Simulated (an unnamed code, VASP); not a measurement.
## Two plane-wave programs on P

```
P
1.0
     3.47821    0.00000    0.00000
    -1.73910    3.01222    0.00000
     0.00000    0.00000   14.07330
P
9
Direct
  0.50000 0.50000 0.05457
  0.50000 0.00000 0.72124
  0.00000 0.50000 0.38791
  0.50000 0.50000 0.61209
  0.50000 0.00000 0.27876
  0.00000 0.50000 0.94543
  0.00000 0.00000 0.50000
  0.00000 0.00000 0.16667
  0.00000 0.00000 0.83333
```

Alike in both runs: functional PBE; k mesh 6 × 6 × 2; occupations gaussian, width 0.1 eV; no spin polarisation.

The unnamed code relaxed the structure, and its values are those at the end. VASP's run is a single point on that final structure, the one shown.

```csv
,VASP,unnamed code
version,VASP 6.6.1,unnamed code
potentials or method,"VASP PAW PBE potentials, release 64 (P)","scalar-relativistic, plane waves, PAW"
plane-wave cutoff (eV),520,420
valence electrons in the cell,45,45
```

|  | VASP | unnamed code | unnamed code less VASP |
| --- | --- | --- | --- |
| gap on the k mesh at the Fermi level (eV) | none | none | - |
| pressure (GPa) | -0.2 | 0.1 | +0.23 |
| rms of the force components (eV/Å) | 0.006 | 0.003 | -0.0029 |

A gap of «none» marks a metal or a gap that the smearing closes. The functional is the same, so the differences come from potentials, cutoffs and numerics.

Cost of the runs:

|  | unnamed code | VASP |
| --- | --- | --- |
| wall time | 36 s | not given |
| run on | 1 thread | 1 core |
| processor | Arm Neoverse V2 | Intel Xeon Platinum 8259CL (Skylake/Cascade Lake) |
| launch command | `dft run input.yaml --threads 1 --pin off --max-ram 2560MiB --backend cpu --events-out ev --progress --plain --runs-dir out` | `mpirun -np 1 vasp_std > vasp.out` |

Each run was timed once on a host shared with other jobs, which can slow it. The unnamed code's time covers its whole relaxation, of 9 steps. The unnamed code was a development build. These times show the scale of the cost.
